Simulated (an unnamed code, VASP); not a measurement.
## Ni: VASP beside the unnamed code

Contents of INCAR:

```
SYSTEM = Ni
PREC = Accurate ; ENCUT = 520
EDIFF = 1E-6 ; ISMEAR = -1
SIGMA = 0.1 ; LREAL = .FALSE.
LASPH = .TRUE. ; NELM = 150
ALGO = Normal ; ISIF = 2
LWAVE = .FALSE. ; LCHARG = .TRUE.
ISPIN = 2 ; MAGMOM = 2 -2
LORBIT = 11 ; LMAXMIX = 4
GGA = PE ; LELF = .TRUE.
LVHAR = .TRUE. ; NBANDS = 21
```

KPOINTS

```
regular mesh
0
G
  13 13 13
  0 0 0
```

File POSCAR:

```
Ni
1.0
    3.6150000000      1.8075000000      1.8075000000
    1.8075000000      3.6150000000      1.8075000000
    1.8075000000      1.8075000000      3.6150000000
Ni
2
Direct
    0.0000000000      0.0000000000      0.0000000000
    0.5000000000      0.5000000000      0.5000000000
```

Input for the unnamed code:

```yaml
crystal:
  lattice:
    - [3.615, 1.8075, 1.8075]
    - [1.8075, 3.615, 1.8075]
    - [1.8075, 1.8075, 3.615]
  atoms:
    - { symbol: Ni, position: [0.0, 0.0, 0.0], spin: 2.0 }
    - { symbol: Ni, position: [0.5, 0.5, 0.5], spin: -2.0 }
magnetization:
  spin_polarized: true
hamiltonian:
  xc: pbe
  pseudopotentials: { kind: paw }
basis:
  ecutwfc: 420
kpoints:
  mp_grid: { grid: [13, 13, 13] }
scf:
  occupations: { method: fermi_dirac, width: 0.1 }
  lower_state_search: standard
output:
  forces: true
  stress: true
  write_density: true
  write_potential: true
  elf: true
  volumetric_format: npy
```

Alike in both runs: task single point; functional PBE; k mesh 13 × 13 × 13; occupations fermi-dirac, width 0.1 eV; collinear spin.

|  | VASP | unnamed code |
| --- | --- | --- |
| version | VASP 6.6.1 | unnamed code |
| potentials or method | VASP PAW PBE potentials, release 64 (Ni) | PAW, plane waves, scalar-relativistic |
| plane-wave cutoff (eV) | 520 | 420 |
| valence electrons in the cell | 20 | 36 |

The unnamed code gave:

- pressure (GPa): -12.9
- traceless stress, the component that is largest in VASP (GPa): 0.06
- net moment per atom (μB): 0.65
- size of the moment on the site where the two differ most (μB): 0.69

Question: Which values does VASP return?

Answer: Pressure (GPa): -13.5; traceless stress, the component that is largest in VASP (GPa): -0.01; net moment per atom (μB): 0.00; size of the moment on the site where the two differ most (μB): 0.06.

The net moments are unlike, so the other rows may belong to different states. Site moments also hang on the region over which each program counts them. VASP's potentials hold 20 valence electrons a cell and the unnamed code's 36, so a difference there can come from the potentials and not from the codes. The unnamed code's warnings: seeded moment not kept.

Time and hardware:

|  | VASP | unnamed code |
| --- | --- | --- |
| wall time | not given | 107 s |
| run on | 1 core | 2 threads |
| processor | Intel Xeon Platinum 8488C (Sapphire Rapids) | Arm Neoverse V2 |
| launch command | `mpirun -np 1 vasp_std > vasp.out` | `dft run input.yaml --threads 2 --pin off --max-ram 5120MiB --backend cpu --events-out ev --progress --plain --runs-dir out` |

Each run was timed once on a shared host, so it is rough. A time includes anything else that the run computed. The unnamed code was a development build.
